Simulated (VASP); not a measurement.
# Tl (Im-3m) in VASP: notebook, part 2 of 2

VASP 6.6.1. Earlier steps stand in the parts before.

### Step 3. Single point, RPBE

The input, INCAR:

```
SYSTEM = Tl
  ALGO = Normal
  EDIFF = 1E-6
  ENCUT = 500
  GGA = RP
  GGA_COMPAT = .FALSE.
  ISIF = 2
  ISMEAR = 0
  LASPH = .TRUE.
  LCHARG = .TRUE.
  LELF = .TRUE.
  LREAL = .FALSE.
  LVHAR = .TRUE.
  LWAVE = .FALSE.
  NBANDS = 12
  NELM = 120
  PREC = Accurate
  SIGMA = 0.1
```

The input, KPOINTS:

```
k-points
0
G
  10 10 10
  0 0 0
```

The input, POSCAR:

```
Tl
1.0
   -1.9559951735      1.9559951735      1.9559951735
    1.9559951735     -1.9559951735      1.9559951735
    1.9559951735      1.9559951735     -1.9559951735
Tl
1
Direct
    0.0000000000      0.0000000000      0.0000000000
```

Potentials or basis: VASP PAW PBE potentials, release 64 (Tl_d).

Started as:

```sh
cat potpaw_PBE.64/Tl_d/POTCAR > POTCAR
mpirun -np 1 vasp_std > vasp.out
```

OUTCAR:

```text
SYSTEM = Tl
   EDIFF = 1E-6
   ENCUT = 500
   GGA = RP
   ISIF = 2
   ISMEAR = 0
   LASPH = .TRUE.
   LREAL = .FALSE.
   NELM = 120
   PREC = Accurate

 ion  position               nearest neighbor table
   1  0.000  0.000  0.000-

  LATTYP: Found a body centered cubic cell.
 ALAT       =     3.9119903470

  Lattice vectors:

 A1 = (  -1.9559951735,   1.9559951735,   1.9559951735)
 A2 = (   1.9559951735,  -1.9559951735,   1.9559951735)
 A3 = (   1.9559951735,   1.9559951735,  -1.9559951735)

Analysis of symmetry for initial positions (statically):
=====================================================================
 Subroutine PRICEL returns:
 Original cell was already a primitive cell.

 Routine SETGRP: Setting up the symmetry group for a
 body centered cubic supercell.

 Subroutine GETGRP returns: Found 48 space group operations
 (whereof 48 operations were pure point group operations)
 out of a pool of 48 trial point group operations.

The static configuration has the point symmetry O_h .

[... 166 lines left out ...]
 k-point     1 :       0.0000    0.0000    0.0000
  band No.  band energies     occupation
      1      -5.4257      2.00000
      2      -5.4257      2.00000
      3      -5.4257      2.00000
      4      -5.0433      2.00000
      5      -5.0433      2.00000
      6      -3.4758      2.00000
      7      16.6403      0.00000
      8      16.6403      0.00000
      9      16.6403      0.00000
     10      18.4717      0.00000
     11      18.4717      0.00000
     12      18.4717      0.00000
[... 331 lines left out ...]
 k-point    24 :      -0.3000    0.3000    0.1000
  band No.  band energies     occupation
      1      -5.4712      2.00000
      2      -5.4128      2.00000
      3      -5.1490      2.00000
      4      -5.0655      2.00000
      5      -5.0306      2.00000
      6      -1.2494      2.00000
      7       8.2348      0.00000
      8      12.4097      0.00000
      9      13.2281      0.00000
     10      17.0670      0.00000
     11      18.2948      0.00000
     12      18.4630      0.00000

 [... further k-points ...]

------------------------ aborting loop because EDIFF is reached ----------------------------------------

  FORCE on cell =-STRESS in cart. coord.  units (eV):
  Direction    XX          YY          ZZ          XY          YZ          ZX
  --------------------------------------------------------------------------------------
  -------------------------------------------------------------------------------------
  Total        0.5826146      0.5826146      0.5826146      0.0000000      0.0000000     -0.0000000
  in kB       31.1837685     31.1837685     31.1837685      0.0000000      0.0000000     -0.0000000
  external PRESSURE =      31.1837685 kB  Pullay stress =       0.0000000 kB

 VOLUME and BASIS-vectors are now :
 -----------------------------------------------------------------------------
  energy-cutoff  :      500.00
  volume of cell :       29.93
      direct lattice vectors                 reciprocal lattice vectors
    -1.955995174  1.955995174  1.955995174     0.000000000  0.255624353  0.255624353
     1.955995174 -1.955995174  1.955995174     0.255624353  0.000000000  0.255624353
     1.955995174  1.955995174 -1.955995174     0.255624353  0.255624353  0.000000000

 POSITION                                       TOTAL-FORCE (eV/Angst)
 -----------------------------------------------------------------------------------
      0.00000      0.00000      0.00000         0.000000      0.000000      0.000000
 -----------------------------------------------------------------------------------
    total drift:                                0.000000     -0.000000      0.000000

  FREE ENERGIE OF THE ION-ELECTRON SYSTEM (eV)
  ---------------------------------------------------
  free  energy   TOTEN  =        -1.8079173110 eV

  energy  without entropy=       -1.8060631418  energy(sigma->0) =       -1.80699023
```

Wall time 12 s (1 thread of AMD EPYC 7R13 (Zen 3), shared host); peak memory 0.13 GiB.

What came out:

```yaml
Free_energy: -1.8079 eV
Pressure: 3.1 GPa
Band_gap_on_the_k_mesh: zero (an odd number of electrons rules out a gap without spin polarisation)
```

Levels at points of the mesh, in eV from the Fermi level:
| k point | band 4 | band 5 | band 6 | band 7 | band 8 | band 9 |
| --- | --- | --- | --- | --- | --- | --- |
| (0.00, 0.00, 0.00) | -11.24 | -11.24 | -9.68 | 10.44 | 10.44 | 10.44 |
| (0.50, 0.00, 0.00) | -11.24 | -10.99 | -4.98 | -2.49 | 5.72 | 7.08 |
| (0.50, 0.50, 0.50) | -11.05 | -11.05 | -1.78 | 1.51 | 1.51 | 1.51 |

Caveat: the cell stands under pressure; the PAW data sets were made with another functional, which shifts forces and pressure a little; spin-orbit coupling is left out, which moves the levels of the heavy elements.

### Step 4. Single point, r2SCAN+rVV10

The input, POSCAR:

```
Tl
1.0
   -1.9559951750      1.9559951750      1.9559951750
    1.9559951750     -1.9559951750      1.9559951750
    1.9559951750      1.9559951750     -1.9559951750
Tl
1
Direct
    0.0000000000      0.0000000000      0.0000000000
```

The input, INCAR.step1:

```
SYSTEM = Tl
PREC = Accurate ; ENCUT = 550
ISMEAR = -1 ; SIGMA = 0.1
LREAL = .FALSE. ; LASPH = .TRUE.
NELM = 120 ; NBANDS = 12
GGA = PE ; ALGO = Normal
EDIFF = 1E-5 ; LWAVE = .TRUE.
LCHARG = .FALSE. ; GGA_COMPAT = .FALSE.
```

The input, INCAR.step2:

```
SYSTEM = Tl
PREC = Accurate ; ENCUT = 550
EDIFF = 1E-6 ; ISMEAR = -1
SIGMA = 0.1 ; LREAL = .FALSE.
LASPH = .TRUE. ; NELM = 120
ALGO = Normal ; ISIF = 2
LWAVE = .FALSE. ; LCHARG = .FALSE.
METAGGA = R2SCAN ; LMIXTAU = .TRUE.
LUSE_VDW = .TRUE. ; IVDW_NL = 2
BPARAM = 11.95 ; CPARAM = 0.0093
NBANDS = 12 ; ISTART = 1
GGA_COMPAT = .FALSE.
```

The input, KPOINTS:

```
Automatic mesh
0
G
  10 10 10
  0 0 0
```

Started as:

```sh
cat potpaw_PBE.64/Tl_d/POTCAR > POTCAR
cp INCAR.step1 INCAR
mpirun -np 1 vasp_std > vasp.out
cp INCAR.step2 INCAR
mpirun -np 1 vasp_std > vasp.out
```

Wall time 68 s (1 thread of AMD EPYC 7R13 (Zen 3), shared host); peak memory 0.24 GiB.

Results (log left out):

| Quantity | Value |
| --- | --- |
| Free energy | -52.8230 eV |
| Pressure | -0.9 GPa |
| Band gap on the k mesh | zero (an odd number of electrons rules out a gap without spin polarisation) |

Levels at points of the mesh, in eV from the Fermi level:
```tsv
k point	band 4	band 5	band 6	band 7	band 8	band 9
(0.00, 0.00, 0.00)	-11.75	-11.75	-10.14	10.66	10.66	10.66
(0.50, 0.00, 0.00)	-11.75	-11.49	-5.29	-2.61	5.79	7.32
(0.50, 0.50, 0.50)	-11.55	-11.55	-1.96	1.47	1.47	1.47
```

Caveat: the PAW data sets were made with another functional, which shifts forces and pressure a little; spin-orbit coupling is left out, which moves the levels of the heavy elements.

### Step 5. Single point, LDA

The input, INCAR:

```
ALGO = Normal ; EDIFF = 1E-6
ENCUT = 500 ; GGA_COMPAT = F
ISIF = 2 ; ISMEAR = -5
LASPH = T ; LCHARG = T
LELF = T ; LREAL = F
LVHAR = T ; LWAVE = F
NBANDS = 12 ; NELM = 120
PREC = Accurate ; SIGMA = 0.05
```

The input, KPOINTS:

```
k-points
0
Gamma
  15 15 15
```

The input, POSCAR:

```
Tl
1.0
   -1.9559951735      1.9559951735      1.9559951735
    1.9559951735     -1.9559951735      1.9559951735
    1.9559951735      1.9559951735     -1.9559951735
Tl
1
Direct
    0.0000000000      0.0000000000      0.0000000000
```

Potentials or basis: VASP PAW LDA potentials, release 64 (Tl_d).

Started as:

```sh
cat potpaw_LDA.64/Tl_d/POTCAR > POTCAR
mpirun -np 1 vasp_std > vasp.out
```

Wall time 24 s (1 thread of Oxide Virtual Turin-like, shared host); peak memory 0.14 GiB.

The run converged. Its results:

```yaml
Free_energy: -2.9044 eV
Pressure: -3.1 GPa
Band_gap_on_the_k_mesh: zero (an odd number of electrons rules out a gap without spin polarisation)
```

Levels at points of the mesh, in eV from the Fermi level:
```tsv
k point	band 3	band 4	band 5	band 6	band 7	band 8	band 9	band 10
(0.00, 0.00, 0.00)	-11.56	-11.17	-11.17	-9.76	10.27	10.27	10.27	12.24
```

Caveat: the cell stands under tension; spin-orbit coupling is left out, which moves the levels of the heavy elements; tetrahedron occupations give inexact forces and stress in metals.

### Step 6. Summary

| level | potentials or basis | cell | k mesh | cutoff (eV) | smearing | gap on the mesh (eV) | pressure (GPa) |
| --- | --- | --- | --- | --- | --- | --- | --- |
| PBE | VASP PAW PBE potentials, release 64 (Tl_d) | a = 3.912 Å, 2 atoms, atomic positions A | 10 × 10 × 10 | 520 | gaussian 0.1 eV | none | 1.2 |
| RPBE | VASP PAW PBE potentials, release 64 (Tl_d) | a = 3.388 Å, angles 109.5°, 1 atom, atomic positions B | 10 × 10 × 10 | 500 | gaussian 0.1 eV | none | 3.1 |
| r2SCAN+rVV10 | VASP PAW PBE potentials, release 64 (Tl_d) | a = 3.388 Å, angles 109.5°, 1 atom, atomic positions B | 10 × 10 × 10 | 550 | fermi-dirac 0.1 eV | none | -0.9 |
| LDA | VASP PAW LDA potentials, release 64 (Tl_d) | a = 3.388 Å, angles 109.5°, 1 atom, atomic positions B | 15 × 15 × 15 | 500 | tetrahedron | none | -3.1 |

Alike in all rows: task single point; no spin polarisation.

Caveats: spin-orbit coupling is left out, which moves the levels of the heavy elements; the PAW data sets were made with another functional, which shifts forces and pressure a little (at least some runs); the cell stands under pressure (at least some runs); the cell stands under tension (at least some runs); tetrahedron occupations give inexact forces and stress in metals (at least some runs).

Total energies depend on the potentials used, so only differences within one code and one set of settings carry meaning.
